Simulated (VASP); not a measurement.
# BN (P-1) in VASP: further runs

BN is run at these levels: PBEsol; tasks: single point.

Program: VASP 6.6.1. These are calculated values, not measurements. Logs are shortened: lines on timing, memory, paths and dates and some standing lists are left out, and cuts for length are marked.

## (1) The cell of the first run

The typed cell holds 4 atoms: a = 2.504 Å, b = 2.515 Å, c = 6.661 Å, α = 90.21°, β = 90.57°, γ = 120.43°.

## (2) Single point, PBEsol (equal xy, yz and zx shear strains of -1 %)

INCAR

```
SYSTEM = BN
PREC = Accurate
ENCUT = 520
EDIFF = 1E-7
ISMEAR = -1
SIGMA = 0.02
LREAL = .FALSE.
LASPH = .TRUE.
NELM = 80
ALGO = Normal
ISIF = 2
LWAVE = .FALSE.
LCHARG = .FALSE.
GGA = PS
NBANDS = 16
```

KPOINTS

```
regular mesh
0
G
  11 11 4
  0 0 0
```

POSCAR

```
BN
1.0
    2.5039917043     -0.0125199585     -0.0125199585
   -1.2628384543      2.1747804061     -0.0045826229
   -0.0333060000     -0.0333060000      6.6612000000
B N
2 2
Direct
    0.3333333333      0.6666666667      0.2500000000
    0.6666666667      0.3333333333      0.7500000000
    0.3333333333      0.6666666667      0.7500000000
    0.6666666667      0.3333333333      0.2500000000
```

Potentials or basis: VASP PAW PBE potentials, release 64 (B, N).

Started as:

```console
$ cat potpaw_PBE.64/B/POTCAR potpaw_PBE.64/N/POTCAR > POTCAR
$ mpirun -np 1 vasp_std > vasp.out
```

OUTCAR:

```text
SYSTEM = BN
   PREC = Accurate
   ENCUT = 520
   EDIFF = 1E-7
   ISMEAR = -1
   LREAL = .FALSE.
   LASPH = .TRUE.
   NELM = 80
   ISIF = 2
   GGA = PS

 ion  position               nearest neighbor table
   1  0.333  0.667  0.250-   4 1.44   4 1.45   4 1.45
   2  0.667  0.333  0.750-   3 1.44   3 1.45   3 1.45
   3  0.333  0.667  0.750-   2 1.44   2 1.45   2 1.45
   4  0.667  0.333  0.250-   1 1.44   1 1.45   1 1.45

  LATTYP: Found a triclinic cell.
 ALAT       =     2.4932156207
 B/A-ratio  =     1.0043472704
 C/A-ratio  =     2.6717972054
 COS(alpha) =     0.0099745013
 COS(beta)  =     0.0136846555
 COS(gamma) =     0.4934979113

  Lattice vectors:

 A1 = (   1.2411532500,   2.1622604476,  -0.0171025814)
 A2 = (   2.5039917043,  -0.0125199585,  -0.0125199585)
 A3 = (   0.0333060000,   0.0333060000,  -6.6612000000)

Analysis of symmetry for initial positions (statically):
=====================================================================
 Subroutine PRICEL returns:
 Original cell was already a primitive cell.

 Routine SETGRP: Setting up the symmetry group for a
 triclinic supercell.

 Subroutine GETGRP returns: Found  2 space group operations
 (whereof  2 operations were pure point group operations)
 out of a pool of  2 trial point group operations.

The static configuration has the point symmetry S_2 .

Analysis of symmetry for dynamics (positions and initial velocities):
=====================================================================
 Subroutine PRICEL returns:
 Original cell was already a primitive cell.

 Routine SETGRP: Setting up the symmetry group for a
 triclinic supercell.

 Subroutine GETGRP returns: Found  2 space group operations
 (whereof  2 operations were pure point group operations)
 out of a pool of  2 trial point group operations.

The dynamic configuration has the point symmetry S_2 .

 Subroutine INISYM returns: Found  2 space group operations
 (whereof  2 operations are pure point group operations),
 and found     1 'primitive' translations

----------------------------------------------------------------------------------------

                                     Primitive cell

  volume of cell :      36.1673

  direct lattice vectors                    reciprocal lattice vectors
     2.503991704 -0.012519958 -0.012519958     0.400541126  0.232590492  0.003165658
    -1.262838454  2.174780406 -0.004582623     0.002317423  0.461167090  0.002317423
    -0.033306000 -0.033306000  6.661200000     0.000754425  0.000754425  0.150130645

  length of vectors
     2.504054303  2.514846273  6.661366528     0.463186304  0.461178735  0.150134436

  position of ions in fractional coordinates (direct lattice)
     0.333333333  0.666666667  0.250000000
     0.666666667  0.333333333  0.750000000
     0.333333333  0.666666667  0.750000000
     0.666666667  0.333333333  0.250000000

  ion indices of the primitive-cell ions
   primitive index   ion index
                 1           1
                 2           2
                 3           3
                 4           4

----------------------------------------------------------------------------------------

 KPOINTS: regular mesh

Automatic generation of k-mesh.
 Grid dimensions read from file:
 generate k-points for:   11   11    4

 Generating k-lattice:

  Cartesian coordinates                     Fractional coordinates (reciprocal lattice)
     0.036412830  0.021144590  0.000287787     0.090909091 -0.000000000 -0.000000000
     0.000210675  0.041924281  0.000210675     0.000000000  0.090909091  0.000000000
     0.000188606  0.000188606  0.037532661     0.000000000  0.000000000  0.250000000

  Length of vectors
     0.042107846  0.041925340  0.037533609

  Shift w.r.t. Gamma in fractional coordinates (k-lattice)
     0.000000000  0.000000000  0.000000000

 Subroutine IBZKPT returns following result:
 ===========================================

 Found    243 irreducible k-points:

 Following reciprocal coordinates:
            Coordinates               Weight
  0.000000  0.000000  0.000000      1.000000
  0.090909 -0.000000  0.000000      2.000000
  0.181818 -0.000000 -0.000000      2.000000
  0.272727  0.000000 -0.000000      2.000000
  0.363636  0.000000 -0.000000      2.000000
  0.454545  0.000000 -0.000000      2.000000
[... 16 lines left out ...]
  0.454545  0.181818  0.000000      2.000000
 -0.454545  0.181818 -0.000000      2.000000
 [... further k-points ...]
   k-points           NKPTS =    243   k-points in BZ     NKDIM =    243   number of bands    NBANDS=     16
   number of dos      NEDOS =    301   number of ions     NIONS =      4
   total plane-waves  NPLWV =  20000
   dimension x,y,z NGX =    20 NGY =   20 NGZ =   50
   dimension x,y,z NGXF=    40 NGYF=   40 NGZF=  100
   ions per type =               2   2
   NGX,Y,Z   is equivalent  to a cutoff of  13.28, 13.22, 12.48 a.u.
   NGXF,Y,Z  is equivalent  to a cutoff of  26.56, 26.44, 24.96 a.u.
 SYSTEM =  BN
   PREC   = accura    normal or accurate (medium, high low for compatibility)
   ISTART =      0    job   : 0-new  1-cont  2-samecut
   ICHARG =      2    charge: 1-file 2-atom 10-const
   ISPIN  =      1    spin polarized calculation?
   LNONCOLLINEAR =      F non collinear calculations
   LSORBIT =      F    spin-orbit coupling
   LASPH  =      T    aspherical Exc in radial PAW
   ENCUT  =  520.0 eV  38.22 Ry    6.18 a.u.   4.66  4.68 12.39*2*pi/ulx,y,z
   NELM   =     80;   NELMIN=  2; NELMDL= -5     # of ELM steps
   EDIFF  = 0.1E-06   stopping-criterion for ELM
   LREAL  =      F    real-space projection
   EDIFFG = 0.1E-05   stopping-criterion for IOM
   NSW    =      0    number of steps for IOM
   IBRION =     -1    ionic relax: 0-MD 1-quasi-New 2-CG
   NFREE  =      0    steps in history (QN), initial steepest desc. (CG)
   ISIF   =      2    stress and relaxation
   ISYM   =      2    0-nonsym 1-usesym 2-fastsym
   POTIM  = 0.5000    time-step for ionic-motion
   TEBEG  =    0.0;   TEEND  =   0.0 temperature during run
   PSTRESS=    0.0 pullay stress
   NELECT =      16.0000    total number of electrons
   NUPDOWN=      -1.0000    fix difference up-down
   EMIN   =  10.00;   EMAX   =-10.00  energy-range for DOS
   EFERMI =   0.00;   METHOD = LEGACY
   ISMEAR =    -1;   SIGMA  =   0.02  broadening in eV -4-tet -1-fermi 0-gaus
   EFERMI_NEDOS =   21; number of points for ismear=-14 and -15
   IALGO  =     38    algorithm
   IMIX   =      4    mixing-type and parameters
     AMIX     =   0.40;   BMIX     =  1.00
     AMIX_MAG =   1.60;   BMIX_MAG =  1.00
  volume/ion in A,a.u.               =       9.04        61.02
  Fermi-wavevector in a.u.,A,eV,Ry     =   1.247411  2.357264 21.171117  1.556033
  Thomas-Fermi vector in A             =   2.381544
   LORBIT       =      0    0 simple, 1 ext, 2 COOP (PROOUT), +10 PAW based schemes
   GGA     = PS    functional components
   LHFCALC =     F    Hartree Fock is set to
   AEXX    =    0.0000 exact exchange contribution
   IVDW    =     0    specifies the selected vdW correction
   LEPSILON=     F    determine dielectric tensor
   LRPA    =     F    only Hartree local field effects (RPA)
 non-spin polarized calculation
  energy-cutoff  :      520.00
  volume of cell :       36.17
 maximum number of plane-waves:       989
   NGX =  9   NGY =  9   NGZ = 25

 number of electron      15.9999998 magnetization

 Free energy of the ion-electron system (eV)
  ---------------------------------------------------
  ext. energy  EPLUGINS =         0.00000000
  ---------------------------------------------------
  free energy    TOTEN  =       -36.56165408 eV

  energy without entropy =      -36.56165408  energy(sigma->0) =      -36.56165408

 E-fermi :   2.5981     XC(G=0): -10.2827

 val. band max:        2.1970264045   @ k =   0.3636   0.2727   0.0000
 cond. band min:       6.3900386509   @ k =   0.4545   0.4545   0.0000
 fundamental gap:      4.1930122464
 Fermi energy:         2.5981239359

 k-point     1 :       0.0000    0.0000    0.0000
  band No.  band energies     occupation
      1     -15.5927      2.00000
      2     -15.2958      2.00000
      3      -4.1148      2.00000
      4      -1.9665      2.00000
      5       0.8352      2.00000
      6       0.8722      2.00000
[... 8 lines left out ...]
     15      14.4255      0.00000
     16      15.1592      0.00000

 k-point     2 :       0.0909   -0.0000    0.0000
  band No.  band energies     occupation
      1     -15.4287      2.00000
      2     -15.1373      2.00000
      3      -3.8895      2.00000
      4      -1.7642      2.00000
      5       0.2274      2.00000
      6       0.2571      2.00000
[... 8 lines left out ...]
     15      14.5658      0.00000
     16      15.0590      0.00000

 k-point     3 :       0.1818   -0.0000   -0.0000
  band No.  band energies     occupation
      1     -14.9469      2.00000
      2     -14.6727      2.00000
      3      -3.2231      2.00000
      4      -1.3924      2.00000
      5      -1.3537      2.00000
      6      -1.1722      2.00000
[... 8 lines left out ...]
     15      16.3220      0.00000
     16      16.3662      0.00000

 k-point     4 :       0.2727    0.0000   -0.0000
  band No.  band energies     occupation
      1     -14.1867      2.00000
      2     -13.9431      2.00000
      3      -3.3891      2.00000
      4      -3.3255      2.00000
      5      -2.1523      2.00000
      6      -1.0350      2.00000
[... 8 lines left out ...]
     15      17.5643      0.00000
     16      18.8369      0.00000
[... 324 lines left out ...]
 k-point    22 :       0.3636    0.1818   -0.0000
  band No.  band energies     occupation
      1     -12.1591      2.00000
      2     -12.0738      2.00000
      3      -6.2205      2.00000
      4      -6.1447      2.00000
      5      -3.5239      2.00000
      6      -3.4495      2.00000
[... 8 lines left out ...]
     15      16.8801      0.00000
     16      19.8656      0.00000

 k-point    23 :       0.4545    0.1818    0.0000
  band No.  band energies     occupation
      1     -12.1692      2.00000
      2     -12.0819      2.00000
      3      -6.2050      2.00000
      4      -6.1288      2.00000
      5      -3.5313      2.00000
      6      -3.4576      2.00000
[... 8 lines left out ...]
     15      16.9343      0.00000
     16      19.8620      0.00000

 k-point    24 :      -0.4545    0.1818   -0.0000
  band No.  band energies     occupation
      1     -12.8985      2.00000
      2     -12.7259      2.00000
      3      -5.1613      2.00000
      4      -5.1139      2.00000
      5      -3.0716      2.00000
      6      -3.0090      2.00000
[... 8 lines left out ...]
     15      16.8115      0.00000
     16      18.9668      0.00000

 [... further k-points ...]
[... 5 lines left out ...]
  --------------------------------------------------------------------------------------
  -------------------------------------------------------------------------------------
  Total        0.1782088      0.1772902      0.1601541      0.8403226      0.0057731      0.0057132
  in kB        7.8944812      7.8537859      7.0946758     37.2254895      0.2557411      0.2530873
  external PRESSURE =       7.6143143 kB  Pullay stress =       0.0000000 kB

 VOLUME and BASIS-vectors are now :
 -----------------------------------------------------------------------------
  energy-cutoff  :      520.00
  volume of cell :       36.17
      direct lattice vectors                 reciprocal lattice vectors
     2.503991704 -0.012519958 -0.012519958     0.400541126  0.232590492  0.003165658
    -1.262838454  2.174780406 -0.004582623     0.002317423  0.461167090  0.002317423
    -0.033306000 -0.033306000  6.661200000     0.000754425  0.000754425  0.150130645

 POSITION                                       TOTAL-FORCE (eV/Angst)
 -----------------------------------------------------------------------------------
     -0.01555      1.43735      1.65807         0.130419      0.003088     -0.000783
      1.22340      0.69160      4.98603        -0.130419     -0.003088      0.000783
     -0.03221      1.42070      4.98867         0.132269      0.003101     -0.000620
      1.24006      0.70825      1.65543        -0.132269     -0.003101      0.000620
 -----------------------------------------------------------------------------------
    total drift:                                0.000000     -0.000000     -0.000000

  FREE ENERGIE OF THE ION-ELECTRON SYSTEM (eV)
  ---------------------------------------------------
  free  energy   TOTEN  =       -36.5616540830 eV

  energy  without entropy=      -36.5616540829  energy(sigma->0) =      -36.56165408
```

Wall time 68 s (1 thread of Intel Xeon Platinum 8488C (Sapphire Rapids), shared host); peak memory 0.23 GiB.

Results:

| Quantity | Value |
| --- | --- |
| Free energy | -36.5617 eV |
| Pressure | 0.8 GPa |
| Largest force | 0.132 eV/Å |
| Band gap on the k mesh | 4.19 eV (least direct gap 4.59 eV) |

Forces in eV/Å, atoms in the order of the input:
```
B    0.130  0.003 -0.001
B   -0.130 -0.003  0.001
N    0.132  0.003 -0.001
N   -0.132 -0.003  0.001
```

Stress tensor (GPa, compression positive):
```
0.79 3.72 0.03
3.72 0.79 0.03
0.03 0.03 0.71
```

Levels at points of the mesh, in eV from the valence-band top:
| k point | band 4 | band 5 | band 6 | band 7 | band 8 | band 9 | band 10 | band 11 | band 12 | band 13 |
| --- | --- | --- | --- | --- | --- | --- | --- | --- | --- | --- |
| (0.00, 0.00, 0.00) | -4.16 | -1.36 | -1.32 | -1.31 | -1.28 | 5.00 | 10.11 | 11.34 | 11.48 | 11.56 |
| (0.00, 0.00, 0.50) | -5.36 | -1.34 | -1.34 | -1.30 | -1.30 | 7.39 | 7.39 | 11.42 | 11.42 | 11.64 |

Caveat: the cell differs from its parent crystal (equal xy, yz and zx shear strains of -1 %); the PAW data sets were made with another functional, which shifts forces and pressure a little. A k mesh can miss the band edges.

(Continued in part 2 of 2.)
